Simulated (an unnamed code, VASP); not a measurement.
MnCo: VASP beside the unnamed code

```
CELL_PARAMETERS angstrom
2.89115 0.00000 0.00000
0.00000 2.89115 0.00000
0.00000 0.00000 2.89115
ATOMIC_POSITIONS crystal
Mn 0.00000 0.00000 0.00000
Co 0.50000 0.50000 0.50000
```

Alike in both runs: task single point; functional PBEsol; k mesh 8 × 8 × 8; collinear spin.

|  | VASP | unnamed code |
| --- | --- | --- |
| version | VASP 6.6.1 | unnamed code |
| potentials or method | VASP PAW PBE potentials, release 64 (Mn_pv, Co), cutoff 600 eV | all-electron (LAPW or listed datasets) |
| occupations | methfessel-paxton of order 1, width 0.1 eV | methfessel-paxton of order 1 |

```tsv
	VASP	unnamed code	unnamed code less VASP
net moment per atom (μB)	0.00	2.04	+2.039
size of the moment on the site where the two differ most (μB)	0.13	2.92	+2.791
```

The net moments are unlike, so the other rows may belong to different states. VASP's potentials were made for PBE, not for PBEsol. Site moments also hang on the region over which each program counts them. The unnamed code ran all-electron here, and VASP with PAW potentials. The unnamed code's warnings: seeded moment not kept, stability check not made.
